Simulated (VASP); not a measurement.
# Fe (Fmmm) in VASP: notebook

The runs below take Fe through single point, with LDA.

Program: VASP 6.6.1. These are calculated values, not measurements. Logs are shortened: lines on timing, memory, paths and dates and some standing lists are left out, and cuts for length are marked.

## Step 1: The cell of the first run

The structure is orthorhombic, space group Fmmm (No. 69). The conventional cell has a = 3.400 Å, b = 3.452 Å, c = 3.710 Å, α = 90.00°, β = 90.00°, γ = 90.00°. Within 3.2 Å of Fe (site symmetry mmm) lie 12 Fe at 2.42 to 2.53 Å.

## Step 2: Single point, LDA, collinear spin, antiferromagnetic start

Input file INCAR:

```
SYSTEM = Fe
ALGO = Normal
EDIFF = 1E-6
ENCUT = 600
GGA_COMPAT = .FALSE.
ISIF = 2
ISMEAR = -1
ISPIN = 2
LASPH = .TRUE.
LCHARG = .FALSE.
LMAXMIX = 4
LORBIT = 11
LREAL = .FALSE.
LWAVE = .FALSE.
MAGMOM = -3 3
NBANDS = 19
NELM = 200
PREC = Accurate
SIGMA = 0.08
```

Input file KPOINTS:

```
k-points
0
G
  13 13 9
  0 0 0
```

Input file POSCAR:

```
Fe
1.0
    1.7000753688     -1.7262356591      0.0000000000
    1.7000753688      1.7262356591      0.0000000000
    0.0000000000      0.0000000000      3.7097032485
Fe
2
Direct
    0.5000000000      0.5000000000      0.5000000000
    0.0000000000      0.0000000000      0.0000000000
```

Potentials or basis: VASP PAW LDA potentials, release 64 (Fe).

Started as:

```bash
$ cat potpaw_LDA.64/Fe/POTCAR > POTCAR
$ mpirun -np 1 vasp_std > vasp.out
```

OUTCAR:

```text
SYSTEM = Fe
   EDIFF = 1E-6
   ENCUT = 600
   ISIF = 2
   ISMEAR = -1
   ISPIN = 2
   LASPH = .TRUE.
   LORBIT = 11
   LREAL = .FALSE.
   NELM = 200
   PREC = Accurate

 ion  position               nearest neighbor table
   1  0.500  0.500  0.500-   2 2.52   2 2.52   2 2.52   2 2.52   2 2.53   2 2.53   2 2.53   2 2.53

   2  0.000  0.000  0.000-   1 2.52   1 2.52   1 2.52   1 2.52   1 2.53   1 2.53   1 2.53   1 2.53

  LATTYP: Found a base centered orthorhombic cell.
 ALAT       =     3.4001507376
 B/A-ratio  =     1.0153877239
 C/A-ratio  =     1.0910408199

  Lattice vectors:

 A1 = (   1.7000753688,  -1.7262356591,   0.0000000000)
 A2 = (   1.7000753688,   1.7262356591,   0.0000000000)
 A3 = (   0.0000000000,   0.0000000000,   3.7097032485)

Analysis of symmetry for initial positions (statically):
=====================================================================
 Subroutine PRICEL returns following result:

  LATTYP: Found a face centered orthorhombic cell.
 ALAT       =     3.4001507376
 B/A-ratio  =     1.0153877239
 C/A-ratio  =     1.0910408199
[... 12 lines left out ...]
 Subroutine GETGRP returns: Found  8 space group operations
 (whereof  8 operations were pure point group operations)
 out of a pool of  8 trial point group operations.

The static configuration has the point symmetry D_2h.

Analysis of symmetry for dynamics (positions and initial velocities):
=====================================================================
 Subroutine PRICEL returns following result:

  LATTYP: Found a face centered orthorhombic cell.
 ALAT       =     3.4001507376
 B/A-ratio  =     1.0153877239
 C/A-ratio  =     1.0910408199
[... 12 lines left out ...]
 Subroutine GETGRP returns: Found  8 space group operations
 (whereof  8 operations were pure point group operations)
 out of a pool of  8 trial point group operations.

The dynamic configuration has the point symmetry D_2h.

Analysis of structural, dynamic, and magnetic symmetry:
=====================================================================
 Subroutine PRICEL returns following result:

  LATTYP: Found a face centered orthorhombic cell.
 ALAT       =     3.4001507376
 B/A-ratio  =     1.0153877239
 C/A-ratio  =     1.0910408199
[... 12 lines left out ...]
 Subroutine GETGRP returns: Found  8 space group operations
 (whereof  8 operations were pure point group operations)
 out of a pool of  8 trial point group operations.

The overall configuration has the point symmetry D_2h.

 Subroutine INISYM returns: Found  8 space group operations
 (whereof  8 operations are pure point group operations),
 and found     2 'primitive' translations

[... 117 lines left out ...]
   GGA     = CA    functional components
   LHFCALC =     F    Hartree Fock is set to
   AEXX    =    0.0000 exact exchange contribution
   IVDW    =     0    specifies the selected vdW correction
   LEPSILON=     F    determine dielectric tensor
   LRPA    =     F    only Hartree local field effects (RPA)
 spin polarized calculation
  energy-cutoff  :      600.00
  volume of cell :       21.77
 maximum number of plane-waves:       740
   NGX =  9   NGY =  9   NGZ = 15

 number of electron      15.9999997 magnetization      -0.0000000

 number of electron      15.9999997 magnetization       0.0000000

 Free energy of the ion-electron system (eV)
  ---------------------------------------------------
  ext. energy  EPLUGINS =         0.00000000
  ---------------------------------------------------
  free energy    TOTEN  =       -18.41744370 eV

  energy without entropy =      -18.35703228  energy(sigma->0) =      -18.38723799

 E-fermi :   6.1699     XC(G=0): -13.6815

 val. band max:        6.1640546884   @ k =  -0.2308   0.2308   0.0000
 cond. band min:       6.1700965837   @ k =   0.3077   0.3077   0.2222
 fundamental gap:      0.0060418953
 Fermi energy:         6.1699094358

 spin component 1

 k-point     1 :       0.0000    0.0000    0.0000
  band No.  band energies     occupation
      1      -2.4593      1.00000
      2       1.4014      1.00000
      3       2.1394      1.00000
      4       4.2099      1.00000
      5       4.5697      1.00000
      6       4.6581      1.00000
[... 517 lines left out ...]
     18      26.6048      0.00000
     19      32.2014      0.00000

 [... further k-points ...]

 spin component 2

 k-point     1 :       0.0000    0.0000    0.0000
  band No.  band energies     occupation
      1      -2.4593      1.00000
      2       1.4014      1.00000
      3       2.1394      1.00000
      4       4.2099      1.00000
      5       4.5697      1.00000
      6       4.6581      1.00000
[... 517 lines left out ...]
     18      26.6048      0.00000
     19      32.2014      0.00000

 [... further k-points ...]

------------------------ aborting loop because EDIFF is reached ----------------------------------------

  FORCE on cell =-STRESS in cart. coord.  units (eV):
  Direction    XX          YY          ZZ          XY          YZ          ZX
  --------------------------------------------------------------------------------------
  -------------------------------------------------------------------------------------
  Total       -2.7652708     -2.9830636     -3.8757165     -0.0000000      0.0000000      0.0000000
  in kB     -203.4748932   -219.5005816   -285.1840019     -0.0000000      0.0000000      0.0000000
  external PRESSURE =    -236.0531589 kB  Pullay stress =       0.0000000 kB

 VOLUME and BASIS-vectors are now :
 -----------------------------------------------------------------------------
  energy-cutoff  :      600.00
  volume of cell :       21.77
      direct lattice vectors                 reciprocal lattice vectors
     1.700075369 -1.726235659  0.000000000     0.294104608 -0.289647591  0.000000000
     1.700075369  1.726235659  0.000000000     0.294104608  0.289647591  0.000000000
     0.000000000  0.000000000  3.709703248     0.000000000  0.000000000  0.269563341

 POSITION                                       TOTAL-FORCE (eV/Angst)
 -----------------------------------------------------------------------------------
      1.70008      0.00000      1.85485         0.000000     -0.000000      0.000000
      0.00000      0.00000      0.00000        -0.000000      0.000000      0.000000
 -----------------------------------------------------------------------------------
    total drift:                                0.000000      0.000000      0.000000

  FREE ENERGIE OF THE ION-ELECTRON SYSTEM (eV)
  ---------------------------------------------------
  free  energy   TOTEN  =       -18.4174436999 eV

  energy  without entropy=      -18.3570322765  energy(sigma->0) =      -18.38723799

 total charge

# of ion       s       p       d       tot
------------------------------------------
    1        0.510   0.577   6.276   7.364
    2        0.510   0.577   6.276   7.364
--------------------------------------------------
tot          1.020   1.154  12.553  14.727

 magnetization (x)

# of ion       s       p       d       tot
------------------------------------------
    1       -0.012  -0.029  -1.283  -1.325
    2        0.012   0.029   1.283   1.325
--------------------------------------------------
tot          0.000   0.000   0.000   0.000
```

OSZICAR:

```text
N       E                     dE             d eps       ncg     rms          rms(c)
DAV:   1     0.813115177585E+02    0.81312E+02   -0.77250E+03 20188   0.127E+03
DAV:   2    -0.170191796276E+02   -0.98331E+02   -0.86204E+02 18722   0.217E+02
DAV:   3    -0.211759053744E+02   -0.41567E+01   -0.38944E+01 20432   0.581E+01
DAV:   4    -0.212129459342E+02   -0.37041E-01   -0.37006E-01 20985   0.513E+00
DAV:   5    -0.212133927826E+02   -0.44685E-03   -0.44683E-03 21178   0.523E-01    0.181E+01
DAV:   6    -0.186433353307E+02    0.25701E+01   -0.75247E+00 20502   0.632E+01    0.755E+00
DAV:   7    -0.184551413670E+02    0.18819E+00   -0.78659E-01 21546   0.173E+01    0.398E+00
DAV:   8    -0.184355815135E+02    0.19560E-01   -0.10559E-02 22768   0.114E+00    0.956E-01
DAV:   9    -0.184211522810E+02    0.14429E-01   -0.19771E-03 33165   0.108E+00    0.409E-01
DAV:  10    -0.184174844087E+02    0.36679E-02   -0.11236E-03 29148   0.616E-01    0.129E-01
DAV:  11    -0.184174457758E+02    0.38633E-04   -0.48204E-05 27792   0.808E-02    0.845E-02
DAV:  12    -0.184174433539E+02    0.24219E-05   -0.62167E-06 27126   0.392E-02    0.170E-02
DAV:  13    -0.184174436999E+02   -0.34602E-06   -0.40108E-07 11928   0.956E-03
   1 F= -.18417444E+02 E0= -.18387238E+02  d E =-.604114E-01  mag=     0.0000
```

stdout:

```text
POSCAR found type information on POSCAR Fe
 POSCAR found :  1 types and       2 ions
 scaLAPACK will be used
 LDA part: xc-table for (Slater(with rela. corr.)+CA(PZ))
 , standard interpolation
 POSCAR, INCAR and KPOINTS ok, starting setup
 FFT: planning ... GRIDC
 FFT: planning ... GRID_SOFT
 FFT: planning ... GRID
 WAVECAR not read
 entering main loop
```

It took 4.9 min on 1 thread of Oxide Virtual Turin-like, shared host; peak memory 0.23 GiB.

What came out:

```
Free energy                                           : -18.4174 eV
Pressure                                              : -23.6 GPa
Band gap on the k mesh                                : zero (filled and empty bands overlap)
Net moment                                            : 0.00 μB per cell
Site moments                                          : Fe -1.32, +1.32 μB
Valence electrons inside the program's atomic spheres : Fe 7.36
```

Stress tensor (GPa, compression positive):
```
-20.35   0.00   0.00
  0.00 -21.95   0.00
  0.00   0.00 -28.52
```

Levels at points of the mesh, in eV from the Fermi level:
Spin up:
| k point | band 5 | band 6 | band 7 | band 8 | band 9 | band 10 | band 11 | band 12 |
| --- | --- | --- | --- | --- | --- | --- | --- | --- |
| (0.00, 0.00, 0.00) | -1.60 | -1.51 | -0.55 | -0.38 | 1.11 | 1.17 | 1.29 | 1.74 |
Spin down:
| k point | band 6 | band 7 | band 8 | band 9 | band 10 | band 11 |
| --- | --- | --- | --- | --- | --- | --- |
| (0.00, 0.00, 0.00) | -1.51 | -0.55 | -0.38 | 1.11 | 1.17 | 1.29 |

Caveat: the stress differs along the axes, from -29 to -20 GPa; the antiferromagnetic order is the one typed at the start, and another may lie lower.

## Step 3: Single point, LDA, collinear spin, antiferromagnetic start (11.54 Å³/atom)

This run uses another cell than the first one, of 11.54 Å³/atom.

Input file INCAR:

```
SYSTEM = Fe
ALGO = Normal
EDIFF = 1E-6
ENCUT = 600
GGA_COMPAT = .False.
ISIF = 2
ISMEAR = -1
ISPIN = 2
LASPH = .True.
LCHARG = .False.
LMAXMIX = 4
LORBIT = 11
LREAL = .False.
LWAVE = .False.
MAGMOM = -3 3
NBANDS = 19
NELM = 200
PREC = Accurate
SIGMA = 0.08
```

Input file KPOINTS:

```
k-points
0
Gamma
  13 13 9
  0 0 0
```

Input file POSCAR:

```
Fe
1.0
    1.7334186451     -1.7600920125      0.0000000000
    1.7334186451      1.7600920125      0.0000000000
    0.0000000000      0.0000000000      3.7824609996
Fe
2
Direct
    0.5000000000      0.5000000000      0.5000000000
    0.0000000000      0.0000000000      0.0000000000
```

Potentials or basis: VASP PAW LDA potentials, release 64 (Fe).

Started as:

```bash
$ cat potpaw_LDA.64/Fe/POTCAR > POTCAR
$ mpirun -np 1 vasp_std > vasp.out
```

Wall time 4.5 min (1 thread of Oxide Virtual Turin-like, shared host); peak memory 0.24 GiB.

It converged, with:

* Free energy: -18.1933 eV
* Pressure: -31.1 GPa
* Band gap on the k mesh: zero (filled and empty bands overlap)
* Net moment: 0.00 μB per cell
* Site moments: Fe -1.54, +1.54 μB
* Valence electrons inside the program's atomic spheres: Fe 7.24

Stress tensor (GPa, compression positive):
```
-29.58   0.00   0.00
  0.00 -30.86   0.00
  0.00   0.00 -33.00
```

Levels at points of the mesh, in eV from the Fermi level:
Spin up:
| k point | band 6 | band 7 | band 8 | band 9 | band 10 | band 11 |
| --- | --- | --- | --- | --- | --- | --- |
| (0.00, 0.00, 0.00) | -1.52 | -0.59 | -0.52 | 1.04 | 1.08 | 1.28 |
Spin down:
```csv
k point,band 5,band 6,band 7,band 8,band 9,band 10,band 11,band 12
"(0.00, 0.00, 0.00)",-1.60,-1.52,-0.59,-0.52,1.04,1.08,1.28,1.61
```

Caveat: the cell stands under tension; the antiferromagnetic order is the one typed at the start, and another may lie lower.
